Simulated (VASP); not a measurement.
# Na16F15 (a cell with a defect) in VASP: notebook, part 2 of 2

VASP 6.6.1. The steps go on from the part before.

**3. Relaxation of the atoms, PBE**

File INCAR:

```
SYSTEM = Na16F15
PREC = Accurate ; ENCUT = 520
EDIFF = 1E-6 ; ISMEAR = 0
SIGMA = 0.01 ; LREAL = Auto
LASPH = .True. ; NELM = 60
ALGO = Normal ; ISIF = 2
LWAVE = .False. ; LCHARG = .False.
GGA = PE ; IBRION = 2
NSW = 65 ; EDIFFG = -0.005
NELECT = 216.0 ; KPAR = 2
```

File KPOINTS:

```
Automatic mesh
0
Gamma
  2 2 2
  0.5 0.5 0.5
```

File POSCAR:

```
Na16F15
1.0
   -4.6999823628      4.6999823628      4.6999823628
    4.6999823628     -4.6999823628      4.6999823628
    4.6999823628      4.6999823628     -4.6999823628
Na F
16 15
Direct
    0.0000000000      0.2500000000      0.7500000000
    0.0000000000      0.5000000000      0.5000000000
    0.0000000000      0.7500000000      0.2500000000
    0.2500000000      0.0000000000      0.7500000000
    0.0000000000      0.0000000000      0.0000000000
    0.2500000000      0.2500000000      0.5000000000
    0.2436046421      0.4936046421      0.2500000000
    0.5000000000      0.7500000000      0.7500000000
    0.2436046421      0.7500000000     -0.0063953579
    0.5000000000      0.0063953579      0.5063953579
    0.5000000000      0.2500000000      0.2500000000
    0.7500000000      0.5000000000      0.7500000000
    0.5000000000      0.4936046421     -0.0063953579
    0.7563953579      0.7500000000      0.5063953579
    0.7563953579      0.0063953579      0.2500000000
    0.7500000000      0.2500000000      0.0000000000
    0.5000000000      0.0007416215     -0.0007416215
    0.5000000000      0.2500000000      0.7500000000
    0.7507416215      0.4992583785      0.2500000000
    0.5000000000      0.4992583785      0.5007416215
    0.7507416215      0.7500000000     -0.0007416215
    0.7507416215      0.0007416215      0.7514832431
    0.0000000000      0.2500000000      0.2500000000
    0.7507416215      0.2514832431      0.5007416215
   -0.0014832431      0.4992583785     -0.0007416215
    0.0000000000      0.7500000000      0.7500000000
    0.2492583785      0.0007416215      0.2500000000
    0.0014832431      0.0007416215      0.5007416215
    0.2492583785      0.2485167569     -0.0007416215
    0.2492583785      0.4992583785      0.7485167569
    0.2492583785      0.7500000000      0.5007416215
```

Potentials or basis: VASP PAW PBE potentials, release 64 (Na_pv, F).

Command:

```bash
cat potpaw_PBE.64/Na_pv/POTCAR potpaw_PBE.64/F/POTCAR > POTCAR
mpirun -np 4 vasp_std > vasp.out
```

Run time: 4.2 min. Hardware: 4 MPI ranks of Intel Xeon Platinum 8488C (Sapphire Rapids), shared host; peak memory 0.42 GiB.

It converged, with:

```
Free energy                  : -131.8069 eV
Energy gained by relaxing    : 14.6 meV/atom
Ionic steps                  : 8
Largest force after relaxing : 0.004 eV/Å
```

Forces in eV/Å, atoms in the order of the input:
```
Na   0.000  0.000  0.000
Na   0.000  0.000  0.000
Na   0.000  0.000  0.000
Na   0.000  0.000  0.000
Na   0.000  0.000  0.000
Na   0.000  0.000  0.000
Na   0.000  0.000 -0.003
Na   0.000  0.000  0.000
Na   0.000 -0.003  0.000
Na   0.003  0.000  0.000
Na   0.000  0.000  0.000
Na   0.000  0.000  0.000
Na  -0.003  0.000  0.000
Na   0.000  0.003  0.000
Na   0.000  0.000  0.003
Na   0.000  0.000  0.000
F    0.000  0.003 -0.003
F    0.000  0.000  0.000
F    0.003 -0.003  0.000
F    0.000 -0.003  0.003
F    0.003  0.000 -0.003
F   -0.003 -0.003  0.000
F    0.000  0.000  0.000
F   -0.003  0.000 -0.003
F    0.000  0.003  0.003
F    0.000  0.000  0.000
F   -0.003  0.003  0.000
F    0.000 -0.003 -0.003
F    0.003  0.000  0.003
F    0.003  0.003  0.000
F   -0.003  0.000  0.003
```

Step by step:
| step | energy change (eV) | largest force (eV/Å) | pressure (GPa) |
| --- | --- | --- | --- |
| 1 | 0.0000 | 0.7680 | -1.86 |
| 2 | -0.2555 | 0.5100 | -1.75 |
| 3 | -0.4506 | 0.0321 | -1.48 |
| 4 | -0.4508 | 0.0151 | -1.41 |
| 5 | -0.4510 | 0.0108 | -1.42 |
| 6 | -0.4512 | 0.0077 | -1.42 |
| 7 | -0.4512 | 0.0078 | -1.43 |
| 8 | -0.4513 | 0.0040 | -1.43 |

Final structure:
```cif
data_structure
_symmetry_space_group_name_H-M 'P 1'
_symmetry_Int_Tables_number 1
_cell_length_a 8.1406
_cell_length_b 8.1406
_cell_length_c 8.1406
_cell_angle_alpha 109.471
_cell_angle_beta 109.471
_cell_angle_gamma 109.471
_cell_volume 415.29
loop_
_atom_site_label
_atom_site_type_symbol
_atom_site_fract_x
_atom_site_fract_y
_atom_site_fract_z
_atom_site_occupancy
Na1 Na 0.00000 0.25000 0.75000 1
Na2 Na 0.00000 0.50000 0.50000 1
Na3 Na 0.00000 0.75000 0.25000 1
Na4 Na 0.25000 0.00000 0.75000 1
Na5 Na 0.00000 0.00000 0.00000 1
Na6 Na 0.25000 0.25000 0.50000 1
Na7 Na 0.23258 0.48258 0.25000 1
Na8 Na 0.50000 0.75000 0.75000 1
Na9 Na 0.23258 0.75000 0.98258 1
Na10 Na 0.50000 0.01742 0.51742 1
Na11 Na 0.50000 0.25000 0.25000 1
Na12 Na 0.75000 0.50000 0.75000 1
Na13 Na 0.50000 0.48258 0.98258 1
Na14 Na 0.76742 0.75000 0.51742 1
Na15 Na 0.76742 0.01742 0.25000 1
Na16 Na 0.75000 0.25000 0.00000 1
F1 F 0.50000 0.99539 0.00461 1
F2 F 0.50000 0.25000 0.75000 1
F3 F 0.74539 0.50461 0.25000 1
F4 F 0.50000 0.50461 0.49539 1
F5 F 0.74539 0.75000 0.00461 1
F6 F 0.74539 0.99539 0.74077 1
F7 F 0.00000 0.25000 0.25000 1
F8 F 0.74539 0.24077 0.49539 1
F9 F 0.00923 0.50461 0.00461 1
F10 F 0.00000 0.75000 0.75000 1
F11 F 0.25461 0.99539 0.25000 1
F12 F 0.99077 0.99539 0.49539 1
F13 F 0.25461 0.25923 0.00461 1
F14 F 0.25461 0.50461 0.75923 1
F15 F 0.25461 0.75000 0.49539 1
```

Levels at points of the mesh, in eV from the Fermi level:
| k point | band 104 | band 105 | band 106 | band 107 | band 108 | band 109 | band 110 | band 111 | band 112 | band 113 |
| --- | --- | --- | --- | --- | --- | --- | --- | --- | --- | --- |
| (0.25, 0.25, 0.25) | -0.16 | -0.16 | -0.14 | -0.14 | -0.14 | 6.05 | 7.69 | 7.69 | 7.69 | 9.66 |

Caveat: the cell carries a net charge on a neutralising background, which shifts energy and pressure; the cell is charged against a uniform background, so pressure and absolute levels hang on convention.

**4. Single point, PBE, collinear spin (atoms taken out, then relaxed in part)**

File INCAR:

```
SYSTEM = Na16F15
ALGO     = Normal         ! electronic algorithm
EDIFF    = 1E-7           ! SCF threshold, eV
ENCUT    = 520            ! plane-wave cutoff, eV
GGA      = PE             ! functional
ISIF     = 2              ! what is computed and relaxed
ISMEAR   = 0              ! smearing method
ISPIN    = 2              ! spin polarisation
LASPH    = .True.         ! aspherical terms in the spheres
LCHARG   = .False.        ! write CHGCAR
LORBIT   = 11             ! projections on sites
LREAL    = Auto         
LWAVE    = .False.        ! write WAVECAR
MAGMOM   = 0 0 0 0 0 0 0.5 0 0.5 0.5 0 0 0.5 0.5 0.5 0 0 0 0 0 0 0 0 0 0 0 0 0 0 0 0 ! initial moments
NBANDS   = 134            ! bands
NELM     = 150            ! most SCF steps
PREC     = Accurate       ! precision mode
SIGMA    = 0.01           ! smearing width, eV
```

KPOINTS is that of step 3.

POSCAR: that of step 3 with these lines changed.

```diff
@@ -29,11 +29,11 @@
     0.7507416215      0.7500000000     -0.0007416215
-    0.7507416215      0.0007416215      0.7514832431
+    0.7507416215      0.0007416215      0.7514832430
     0.0000000000      0.2500000000      0.2500000000
     0.7507416215      0.2514832431      0.5007416215
-   -0.0014832431      0.4992583785     -0.0007416215
+   -0.0014832430      0.4992583785     -0.0007416215
     0.0000000000      0.7500000000      0.7500000000
     0.2492583785      0.0007416215      0.2500000000
-    0.0014832431      0.0007416215      0.5007416215
-    0.2492583785      0.2485167569     -0.0007416215
-    0.2492583785      0.4992583785      0.7485167569
+    0.0014832430      0.0007416215      0.5007416215
+    0.2492583785      0.2485167570     -0.0007416215
+    0.2492583785      0.4992583785      0.7485167570
     0.2492583785      0.7500000000      0.5007416215
```

Command:

```bash
cat potpaw_PBE.64/Na_pv/POTCAR potpaw_PBE.64/F/POTCAR > POTCAR
mpirun -np 1 vasp_std > vasp.out
```

Wall time 17 min (1 thread of Intel Xeon (Emerald Rapids), shared host); peak memory 0.81 GiB.

The run converged. Its results:

```
Free energy                                           : -128.9158 eV
Pressure                                              : 0.7 GPa
Largest force                                         : 0.008 eV/Å
Band gap on the k mesh                                : 0.79 eV
Net moment                                            : 1.00 μB per cell
Valence electrons inside the program's atomic spheres : Na 6.04; F 6.10, 6.11 (each value once)
```

Forces in eV/Å, atoms in the order of the input:
```
Na   0.000  0.000  0.000
Na   0.000  0.000  0.000
Na   0.000  0.000  0.000
Na   0.000  0.000  0.000
Na   0.000  0.000  0.000
Na   0.000  0.000  0.000
Na   0.000  0.000  0.005
Na   0.000  0.000  0.000
Na   0.000  0.005  0.000
Na  -0.005  0.000  0.000
Na   0.000  0.000  0.000
Na   0.000  0.000  0.000
Na   0.005  0.000  0.000
Na   0.000 -0.005  0.000
Na   0.000  0.000 -0.005
Na   0.000  0.000  0.000
F    0.000 -0.006  0.006
F    0.000  0.000  0.000
F   -0.006  0.006  0.000
F    0.000  0.006 -0.006
F   -0.006  0.000  0.006
F    0.006  0.006  0.000
F    0.000  0.000  0.000
F    0.006  0.000  0.006
F    0.000 -0.006 -0.006
F    0.000  0.000  0.000
F    0.006 -0.006  0.000
F    0.000  0.006  0.006
F   -0.006  0.000 -0.006
F   -0.006 -0.006  0.000
F    0.006  0.000 -0.006
```

Levels at points of the mesh, in eV from the valence-band top:
Spin up:
```csv
k point,band 105,band 106,band 107,band 108,band 109,band 110,band 111,band 112,band 113,band 114
"(0.25, 0.25, 0.25)",-5.24,-5.23,-5.23,-5.23,0.00,2.53,2.53,2.53,4.38,4.69
```
Spin down:
| k point | band 105 | band 106 | band 107 | band 108 | band 109 | band 110 | band 111 | band 112 |
| --- | --- | --- | --- | --- | --- | --- | --- | --- |
| (0.25, 0.25, 0.25) | -5.22 | -5.22 | -5.22 | -5.22 | 1.05 | 2.62 | 2.62 | 2.62 |

Caveat: the cell differs from its parent crystal (atoms taken out, then relaxed in part).
